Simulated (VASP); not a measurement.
Write the native input for VASP 6.6.1 that does the following.

| Property | Result |
| --- | --- |
| Task | single point |
| Functional | HSE06 |
| Potentials or basis | VASP PAW PBE potentials, release 64 (Cu, N) |
| Cutoff | 520 eV |
| k mesh | 4 × 4 × 4 |
| Occupations | fermi-dirac, width 0.02 eV |
| Spin | no spin polarisation |
| Dipole correction | no |
| Grid for exact exchange (PRECFOCK) | Normal |
| Further INCAR settings | ALGO = Normal; EDIFF = 1e-06; NBANDS = 27 |
| Share of exact exchange | 0.25 |
| Screening parameter | 0.2079 1/Å |

The system is Cu3N.

```
CELL_PARAMETERS angstrom
3.78937 0.00000 0.00000
0.00000 3.78937 0.00000
0.00000 0.00000 3.78937
ATOMIC_POSITIONS crystal
Cu 0.50000 0.00000 0.00000
Cu 0.00000 0.50000 0.00000
Cu 0.00000 0.00000 0.50000
N 0.00000 0.00000 0.00000
```

One way to write it, as run:

POSCAR

```
Cu3N
1.0
    3.7893700857      0.0000000000      0.0000000000
    0.0000000000      3.7893700857      0.0000000000
    0.0000000000      0.0000000000      3.7893700857
Cu N
3 1
Direct
    0.5000000000      0.0000000000      0.0000000000
    0.0000000000      0.5000000000      0.0000000000
    0.0000000000      0.0000000000      0.5000000000
    0.0000000000      0.0000000000      0.0000000000
```

INCAR.step1

```
PREC = Accurate ; ENCUT = 520
EDIFF = 1E-5 ; ISMEAR = -1
SIGMA = 0.02 ; LREAL = F
LASPH = T ; NELM = 120
ALGO = Normal ; ISIF = 2
LWAVE = T ; GGA = PE
NBANDS = 27 ; GGA_COMPAT = F
```

INCAR.step2

```
PREC = Accurate ; ENCUT = 520
EDIFF = 1E-6 ; ISMEAR = -1
SIGMA = 0.02 ; LREAL = F
LASPH = T ; NELM = 120
ALGO = Normal ; ISIF = 2
LWAVE = F ; LCHARG = T
GGA = PE ; LHFCALC = T
HFSCREEN = 0.2079 ; PRECFOCK = Normal
LELF = T ; LVHAR = T
ISTART = 1 ; NBANDS = 27
GGA_COMPAT = F
```

KPOINTS

```
Automatic mesh
0
Gamma
  4 4 4
```

Potentials or basis: VASP PAW PBE potentials, release 64 (Cu, N).

Run with:

```console
$ cat potpaw_PBE.64/Cu/POTCAR potpaw_PBE.64/N/POTCAR > POTCAR
$ cp INCAR.step1 INCAR
$ mpirun -np 1 vasp_std > vasp.out
$ cp INCAR.step2 INCAR
$ mpirun -np 1 vasp_std > vasp.out
```

Results of the run:

The pressure is 3.8 GPa and the band gap on the k mesh is 0.90 eV (least direct gap 1.63 eV).

Caveat: the cell stands under pressure; the PAW data sets were made with another functional, which shifts forces and pressure a little.

Run time: 61 min on 1 thread of AMD EPYC 7R13 Processor (Zen 3), on a shared host, peak memory 0.25 GiB.
